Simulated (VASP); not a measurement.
The system is MgO.

```
Mg O
1.0
     0.00000    2.09700    2.09700
     2.09700    0.00000    2.09700
     2.09700    2.09700    0.00000
Mg O
1 1
Direct
  0.00000 0.00000 0.00000
  0.50000 0.50000 0.50000
```

Base run:

* Program: VASP 6.6.1
* Functional: PBE
* Potentials or basis: VASP PAW PBE potentials, release 64 (Mg, O)
* Cutoff: 600 eV
* k mesh: 9 × 9 × 9
* Occupations: gaussian, width 0.01 eV
* Spin: no spin polarisation

Its results: band gap on the k mesh 4.85 eV; pressure 5.9 GPa.

Task: The run is repeated on the same cell with these changes: functional from PBE to LDA; potentials or basis from VASP PAW PBE potentials, release 64 (Mg, O) to VASP PAW LDA potentials, release 64 (Mg, O). What comes out?

Result: Band gap on the k mesh 4.78 eV; pressure -6.0 GPa.

Caveats: the cell stands under pressure (at least some runs); the cell stands under tension (at least some runs).

Wall times with 2 atoms in the input: LDA single point, 5.6 s on one MPI rank of Intel Xeon (Emerald Rapids); PBE single point, 8.6 s on one MPI rank of Intel Xeon 8481C. Each time covers all that its run computed. The hosts were shared with other jobs.
